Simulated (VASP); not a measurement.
AcSe, 2 atoms in the cell. Symmetry: Fm-3m, No. 225, cubic system. The conventional cell has a = 6.196 Å, b = 6.196 Å, c = 6.196 Å, α = 90.00°, β = 90.00°, γ = 90.00°. Ac (site symmetry m-3m) has 6 Se at 3.10 Å within 4.1 Å. Se (site symmetry m-3m) has 6 Ac at 3.10 Å within 4.1 Å. 

* Program: VASP 6.6.1
* Task: single point
* Functional: PBE
* Potentials or basis: VASP PAW PBE potentials, release 64 (Ac, Se)
* Cutoff: 500 eV
* k mesh: 10 × 10 × 10
* Occupations: gaussian, width 0.05 eV
* Spin: no spin polarisation
* Dipole correction: no
* Further INCAR settings: ALGO = Normal; EDIFF = 1e-06; NBANDS = 16

Potentials or basis: VASP PAW PBE potentials, release 64 (Ac, Se).

Launch:

```console
$ cat potpaw_PBE.64/Ac/POTCAR potpaw_PBE.64/Se/POTCAR > POTCAR
$ mpirun -np 1 vasp_std > vasp.out
```

Hardware: 1 thread of Intel Xeon 8259CL (shared host).

Task: How long does it take, and how much memory?

Result: Run time: 32 s on 1 thread of Intel Xeon 8259CL (shared host), peak memory 0.21 GiB. Counts: scf iterations 12, k points 47.
